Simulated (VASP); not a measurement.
# Te (P6/mmm) in VASP: a series of runs

Runs on Te. Level: LDA. Tasks: single point.

Program: VASP 6.6.1. These are calculated values, not measurements. Logs are shortened: lines on timing, memory, paths and dates and some standing lists are left out, and cuts for length are marked.

## 1. The cell of the first run

Symmetry: P6/mmm, No. 191, hexagonal system. Conventional cell: a = 5.463 Å, b = 5.463 Å, c = 3.266 Å, α = 90.00°, β = 90.00°, γ = 120.00°. Within 4.3 Å of Te (site symmetry 6/mmm) lie 14 Te at 3.27 to 3.55 Å. Within 4.2 Å of Te (site symmetry -6m2) lie 11 Te at 3.15 to 3.55 Å.

This isn't the form of Te at room conditions, which is trigonal, of chains.

## 2. Single point, LDA (28.14 Å³/atom)

Contents of INCAR:

```
ALGO = Normal
EDIFF = 1E-6
ENCUT = 520
ISIF = 2
ISMEAR = -1
LASPH = T
LCHARG = T
LELF = T
LREAL = F
LVHAR = T
LWAVE = F
NBANDS = 16
NELM = 60
PREC = Accurate
SIGMA = 0.1
```

Contents of KPOINTS:

```
k-points
0
Gamma
  8 8 11
```

Contents of POSCAR:

```
Te
1.0
    5.4633813604      0.0000000000      0.0000000000
   -2.7316906802      4.7314270487      0.0000000000
    0.0000000000      0.0000000000      3.2663345415
Te
3
Direct
    1.0000000000      0.0000000000      0.0000000000
    0.3333333333      0.6666666667      0.5000000000
    0.6666666667      0.3333333333      0.5000000000
```

Potentials or basis: VASP PAW LDA potentials, release 64 (Te).

Launch:

```sh
> cat potpaw_LDA.64/Te/POTCAR > POTCAR
> mpirun -np 1 vasp_std > vasp.out
```

OUTCAR:

```text
EDIFF = 1E-6
   ENCUT = 520
   ISIF = 2
   ISMEAR = -1
   LASPH = T
   LREAL = F
   NELM = 60
   PREC = Accurate

 ion  position               nearest neighbor table
   1  0.000  0.000  0.000-   2 3.55   3 3.55   2 3.55   3 3.55   3 3.55   3 3.55   2 3.55   2 3.55
                             3 3.55   3 3.55   2 3.55   2 3.55
   2  0.333  0.667  0.500-   3 3.15   3 3.15   3 3.15   1 3.55   1 3.55   1 3.55   1 3.55   1 3.55
                             1 3.55
   3  0.667  0.333  0.500-   2 3.15   2 3.15   2 3.15   1 3.55   1 3.55   1 3.55   1 3.55   1 3.55
                             1 3.55

  LATTYP: Found a hexagonal cell.
 ALAT       =     5.4633813604
 C/A-ratio  =     0.5978595170

  Lattice vectors:

 A1 = (   5.4633813604,   0.0000000000,   0.0000000000)
 A2 = (  -2.7316906802,   4.7314270487,   0.0000000000)
 A3 = (   0.0000000000,   0.0000000000,   3.2663345415)

Analysis of symmetry for initial positions (statically):
=====================================================================
 Subroutine PRICEL returns:
 Original cell was already a primitive cell.

 Routine SETGRP: Setting up the symmetry group for a
 hexagonal supercell.

 Subroutine GETGRP returns: Found 24 space group operations
 (whereof 24 operations were pure point group operations)
 out of a pool of 24 trial point group operations.

The static configuration has the point symmetry D_6h.

Analysis of symmetry for dynamics (positions and initial velocities):
=====================================================================
 Subroutine PRICEL returns:
 Original cell was already a primitive cell.

 Routine SETGRP: Setting up the symmetry group for a
 hexagonal supercell.

 Subroutine GETGRP returns: Found 24 space group operations
 (whereof 24 operations were pure point group operations)
 out of a pool of 24 trial point group operations.

The dynamic configuration has the point symmetry D_6h.

 Subroutine INISYM returns: Found 24 space group operations
 (whereof 24 operations are pure point group operations),
 and found     1 'primitive' translations

----------------------------------------------------------------------------------------

                                     Primitive cell

  volume of cell :      84.4334
[... 82 lines left out ...]
   PREC   = accura    normal or accurate (medium, high low for compatibility)
   ISTART =      0    job   : 0-new  1-cont  2-samecut
   ICHARG =      2    charge: 1-file 2-atom 10-const
   ISPIN  =      1    spin polarized calculation?
   LNONCOLLINEAR =      F non collinear calculations
   LSORBIT =      F    spin-orbit coupling
   LASPH  =      T    aspherical Exc in radial PAW
   ENCUT  =  520.0 eV  38.22 Ry    6.18 a.u.  10.16 10.16  6.07*2*pi/ulx,y,z
   NELM   =     60;   NELMIN=  2; NELMDL= -5     # of ELM steps
   EDIFF  = 0.1E-05   stopping-criterion for ELM
   LREAL  =      F    real-space projection
   EDIFFG = 0.1E-04   stopping-criterion for IOM
   NSW    =      0    number of steps for IOM
   IBRION =     -1    ionic relax: 0-MD 1-quasi-New 2-CG
   NFREE  =      0    steps in history (QN), initial steepest desc. (CG)
   ISIF   =      2    stress and relaxation
   ISYM   =      2    0-nonsym 1-usesym 2-fastsym
   POTIM  = 0.5000    time-step for ionic-motion
   TEBEG  =    0.0;   TEEND  =   0.0 temperature during run
   PSTRESS=    0.0 pullay stress
   NELECT =      18.0000    total number of electrons
   NUPDOWN=      -1.0000    fix difference up-down
   EMIN   =  10.00;   EMAX   =-10.00  energy-range for DOS
   EFERMI =   0.00;   METHOD = LEGACY
   ISMEAR =    -1;   SIGMA  =   0.10  broadening in eV -4-tet -1-fermi 0-gaus
   EFERMI_NEDOS =   21; number of points for ismear=-14 and -15
   IALGO  =     38    algorithm
   IMIX   =      4    mixing-type and parameters
     AMIX     =   0.40;   BMIX     =  1.00
     AMIX_MAG =   1.60;   BMIX_MAG =  1.00
  volume/ion in A,a.u.               =      28.14       189.93
  Fermi-wavevector in a.u.,A,eV,Ry     =   0.977975  1.848104 13.013078  0.956434
  Thomas-Fermi vector in A             =   2.108714
   LORBIT       =      0    0 simple, 1 ext, 2 COOP (PROOUT), +10 PAW based schemes
   GGA     = CA    functional components
   LHFCALC =     F    Hartree Fock is set to
   AEXX    =    0.0000 exact exchange contribution
   IVDW    =     0    specifies the selected vdW correction
   LEPSILON=     F    determine dielectric tensor
   LRPA    =     F    only Hartree local field effects (RPA)
 non-spin polarized calculation
  energy-cutoff  :      520.00
  volume of cell :       84.43
 maximum number of plane-waves:      2292
 NGX is ok and might be reduce to    42

 number of electron      17.9999998 magnetization

 Free energy of the ion-electron system (eV)
  ---------------------------------------------------
  ext. energy  EPLUGINS =         0.00000000
  ---------------------------------------------------
  free energy    TOTEN  =       -10.61944536 eV

  energy without entropy =      -10.53742190  energy(sigma->0) =      -10.57843363

 E-fermi :   7.9597     XC(G=0): -10.2735

 val. band max:        7.9475677458   @ k =   0.2500   0.2500   0.1818
 cond. band min:       7.9641131310   @ k =   0.1250   0.1250   0.1818
 fundamental gap:      0.0165453853
 Fermi energy:         7.9596726210

 k-point     1 :       0.0000    0.0000    0.0000
  band No.  band energies     occupation
      1      -6.1575      2.00000
      2      -2.5805      2.00000
      3      -2.5613      2.00000
      4       3.2234      2.00000
      5       3.2234      2.00000
      6       3.7074      2.00000
[... 433 lines left out ...]
      3      -2.7347      2.00000
      4       2.3279      2.00000
      5       4.3383      2.00000
      6       6.1643      2.00000
[... 8 lines left out ...]
     15      16.1370      0.00000
     16      16.4762      0.00000

 [... further k-points ...]
[... 5 lines left out ...]
  --------------------------------------------------------------------------------------
  -------------------------------------------------------------------------------------
  Total       -0.8847469     -0.8847469     -2.0168370     -0.0000000      0.0000000      0.0000000
  in kB      -16.7886317    -16.7886317    -38.2707577     -0.0000000      0.0000000      0.0000000
  external PRESSURE =     -23.9493404 kB  Pullay stress =       0.0000000 kB

 VOLUME and BASIS-vectors are now :
 -----------------------------------------------------------------------------
  energy-cutoff  :      520.00
  volume of cell :       84.43
      direct lattice vectors                 reciprocal lattice vectors
     5.463381360  0.000000000  0.000000000     0.183036829  0.105676363  0.000000000
    -2.731690680  4.731427049  0.000000000     0.000000000  0.211352725  0.000000000
     0.000000000  0.000000000  3.266334542     0.000000000  0.000000000  0.306153576

 POSITION                                       TOTAL-FORCE (eV/Angst)
 -----------------------------------------------------------------------------------
      0.00000      0.00000      0.00000         0.000000      0.000000     -0.000000
     -0.00000      3.15428      1.63317         0.000000      0.000000      0.000000
      2.73169      1.57714      1.63317        -0.000000      0.000000     -0.000000
 -----------------------------------------------------------------------------------
    total drift:                               -0.000000      0.000000     -0.000000

  FREE ENERGIE OF THE ION-ELECTRON SYSTEM (eV)
  ---------------------------------------------------
  free  energy   TOTEN  =       -10.6194453639 eV

  energy  without entropy=      -10.5374219043  energy(sigma->0) =      -10.57843363
```

OSZICAR:

```text
N       E                     dE             d eps       ncg     rms          rms(c)
DAV:   1     0.637890454582E+02    0.63789E+02   -0.65332E+03  1920   0.903E+02
DAV:   2    -0.701058649456E+01   -0.70800E+02   -0.67637E+02  2640   0.136E+02
DAV:   3    -0.106209430932E+02   -0.36104E+01   -0.35877E+01  2320   0.330E+01
DAV:   4    -0.106668185930E+02   -0.45875E-01   -0.45868E-01  2640   0.457E+00
DAV:   5    -0.106678480874E+02   -0.10295E-02   -0.10295E-02  2424   0.666E-01    0.118E+01
DAV:   6    -0.106250346822E+02    0.42813E-01   -0.10872E-01  2296   0.158E+00    0.728E+00
DAV:   7    -0.106210417600E+02    0.39929E-02   -0.45502E-02  2216   0.109E+00    0.146E+00
DAV:   8    -0.106196318350E+02    0.14099E-02   -0.67247E-03  2336   0.467E-01    0.328E-01
DAV:   9    -0.106194981130E+02    0.13372E-03   -0.70397E-04  2512   0.136E-01    0.200E-01
DAV:  10    -0.106194591082E+02    0.39005E-04   -0.31257E-04  2232   0.785E-02    0.140E-01
DAV:  11    -0.106194462903E+02    0.12818E-04   -0.58882E-05  2216   0.365E-02    0.418E-02
DAV:  12    -0.106194453639E+02    0.92640E-06   -0.16131E-06  2040   0.815E-03
   1 F= -.10619445E+02 E0= -.10578434E+02  d E =-.820235E-01
```

stdout:

```text
POSCAR found type information on POSCAR Te
 POSCAR found :  1 types and       3 ions
 scaLAPACK will be used
 LDA part: xc-table for (Slater(with rela. corr.)+CA(PZ))
 , standard interpolation
 POSCAR, INCAR and KPOINTS ok, starting setup
 FFT: planning ... GRIDC
 FFT: planning ... GRID_SOFT
 FFT: planning ... GRID
 WAVECAR not read
 entering main loop
```

Wall time 25 s (1 thread of Intel Xeon 6975P-C (Granite Rapids), shared host); peak memory 0.2 GiB.

Results:

```yaml
Free_energy: -10.6194 eV
Pressure: -2.4 GPa
Band_gap_on_the_k_mesh: zero (bands 9 and 10 overlap by 5.16 eV)
```

Caveat: spin-orbit coupling is left out, which moves the levels of the heavy elements.

## 3. Single point, LDA (29.23 Å³/atom)

This run uses another cell than the first one, of 29.23 Å³/atom.

Contents of INCAR:

```
PREC = Accurate
ENCUT = 520
EDIFF = 1E-6
ISMEAR = -1
SIGMA = 0.1
LREAL = False
LASPH = True
NELM = 100
ALGO = Normal
ISIF = 2
LWAVE = False
LCHARG = False
GGA = CA
NBANDS = 16
```

Contents of KPOINTS:

```
regular mesh
0
Gamma
  8 8 11
```

Contents of POSCAR:

```
Te
1.0
    5.5325454288      0.0000000000      0.0000000000
   -2.7662727144      4.7913248890      0.0000000000
    0.0000000000      0.0000000000      3.3076849381
Te
3
Direct
    1.0000000000      0.0000000000      0.0000000000
    0.3333333333      0.6666666667      0.5000000000
    0.6666666667      0.3333333333      0.5000000000
```

Potentials or basis: VASP PAW LDA potentials, release 64 (Te).

Launch:

```sh
> cat potpaw_LDA.64/Te/POTCAR > POTCAR
> mpirun -np 1 vasp_std > vasp.out
```

It took 32 s on 1 thread of Intel Xeon 6975P-C (Granite Rapids), shared host; peak memory 0.21 GiB.

Results (log left out):

```
Free energy            : -10.5512 eV
Pressure               : -4.3 GPa
Band gap on the k mesh : zero (bands 9 and 10 overlap by 4.89 eV)
```

Stress tensor (GPa, compression positive):
```
-3.63  0.00  0.00
 0.00 -3.63  0.00
 0.00  0.00 -5.54
```

Levels at points of the mesh, in eV from the Fermi level:
| k point | band 6 | band 7 | band 8 | band 9 | band 10 | band 11 | band 12 | band 13 |
| --- | --- | --- | --- | --- | --- | --- | --- | --- |
| (0.00, 0.00, 0.00) | -4.03 | -4.03 | 0.08 | 2.69 | 2.69 | 2.85 | 3.04 | 4.97 |
| (0.50, 0.00, 0.00) | -2.21 | -0.26 | 0.09 | 0.39 | 1.28 | 1.43 | 2.53 | 5.47 |

Caveat: the cell stands under tension; spin-orbit coupling is left out, which moves the levels of the heavy elements.

(Continued in part 2 of 2.)

The gap in the log of VASP goes by the Fermi energy; the results here count the filled bands.